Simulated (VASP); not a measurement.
Runs of VASP 6.6.1 on Rb3W. The structure is that of space group Pm-3m (No. 221), or close to it. The cells are those of the table. 

| task | cell | k mesh | cutoff (eV) | gap on the mesh (eV) | pressure (GPa) | relaxed volume (Å³/atom) |
| --- | --- | --- | --- | --- | --- | --- |
| single point | a = 5.735 Å, 4 atoms | 8 × 8 × 8 | 520 | none | 0.0 | - |
| single point | a = 5.142 Å, 4 atoms | 4 × 4 × 4 | 520 | none | (a) | - |
| single point | a = 5.702 Å, 4 atoms | 4 × 4 × 4 | 520 | none | 0.1 | - |
| relaxation of cell and atoms | relaxed from a = 5.694 Å, 4 atoms | 8 × 8 × 8 | 600 | none | 0.0 | 47.21 |
| relaxation of cell and atoms | relaxed from a = 5.142 Å, 4 atoms | 4 × 4 × 4 | 600 | none | 0.1 | 46.76 |

Alike in all rows: level PBE; potentials or basis VASP PAW PBE potentials, release 64 (Rb_sv, W_sv); no spin polarisation; smearing gaussian 0.1 eV.

Question: Fill in the values left out.

Answer: (a) 4.1.

Caveats: spin-orbit coupling is left out, which moves the levels of the heavy elements; the cell stands under pressure (at least some runs); the volume moved by over 15 % at a fixed basis, so the end points are rough (at least some runs).

A k mesh can miss the band edges, and the runs leave out spin-orbit coupling on Rb, W.

A gap of «none» marks levels without a gap at the run's occupations.

Wall times with 4 atoms in the input: PBE single point (3 runs), 38 s to 4.4 min each; PBE cell relaxation (2 runs), 2.4 to 21 min each. They ran on one MPI rank of Intel Xeon Platinum 8488C (Sapphire Rapids). Launch command: `mpirun -np 1 vasp_std > vasp.out`. This isn't a like-for-like benchmark. The hosts were shared, so the times are rough.
